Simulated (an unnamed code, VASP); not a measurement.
**One calculation of Hg, two programs**

Contents of INCAR:

```
SYSTEM = Hg
PREC = Accurate ; ENCUT = 520
EDIFF = 1E-7 ; ISMEAR = 0
SIGMA = 0.15 ; LREAL = .FALSE.
LASPH = .TRUE. ; NELM = 80
ALGO = Fast ; ISIF = 2
LWAVE = .FALSE. ; LCHARG = .FALSE.
GGA = PE ; IVDW = 12
NBANDS = 19
```

Contents of KPOINTS:

```
Automatic mesh
0
G
  18 18 10
  0 0 0
```

File POSCAR:

```
Hg
1.0
    3.4883415821      0.0000000000      0.0000000000
   -1.7441707910      3.0209924272      0.0000000000
    0.0000000000      0.0000000000      5.0769323385
Hg
2
Direct
    0.6666666667      0.3333333333      0.7500000000
    0.3333333333      0.6666666667      0.2500000000
```

Input for the unnamed code:

```yaml
crystal:
  lattice:
    - [3.4883415821, 0.0, 0.0]
    - [-1.744170791, 3.0209924272, 0.0]
    - [0.0, 0.0, 5.0769323385]
  atoms:
    - { symbol: Hg, position: [0.6666666667, 0.3333333333, 0.75] }
    - { symbol: Hg, position: [0.3333333333, 0.6666666667, 0.25] }
basis:
  ecutwfc: 420
kpoints:
  mp_grid: { grid: [18, 18, 10] }
hamiltonian:
  xc: pbe
  dispersion: d3bj
scf:
  occupations: { method: gaussian, width: 0.15 }
output:
  forces: true
  stress: true
  eigenvalues: true
```

Alike in both runs: task single point; functional PBE; dispersion D3(BJ); k mesh 18 × 18 × 10; occupations gaussian, width 0.15 eV; no spin polarisation.

|  | VASP | unnamed code |
| --- | --- | --- |
| version | VASP 6.6.1 | unnamed code |
| potentials or method | VASP PAW PBE potentials, release 64 (Hg) | scalar-relativistic, plane waves, PAW |
| plane-wave cutoff (eV) | 520 | 420 |
| valence electrons in the cell | 24 | 40 |

```csv
,VASP,unnamed code,unnamed code less VASP
gap on the k mesh at the Fermi level (eV),none,none,-
pressure (GPa),-0.4,-0.6,-0.17
"traceless stress, the component that is largest in VASP (GPa)",0.43,0.37,-0.063
```

A gap of «none» marks a metal or a gap that the smearing closes. VASP's potentials hold 24 valence electrons a cell and the unnamed code's 40, so a difference there can come from the potentials and not from the codes.

Neither program's run includes spin-orbit coupling.

Time and hardware:

- unnamed code: 11 s of wall time on 1 thread of an Arm Neoverse V1, started by `dft run input.yaml --threads 1 --pin off --max-ram 2048MiB --backend cpu --events-out ev --progress --plain --runs-dir out`.

Each run was timed once on a host shared with other jobs, which can slow it. A run may also have computed things that aren't shown. The unnamed code was a development build. These times show the scale of the cost.
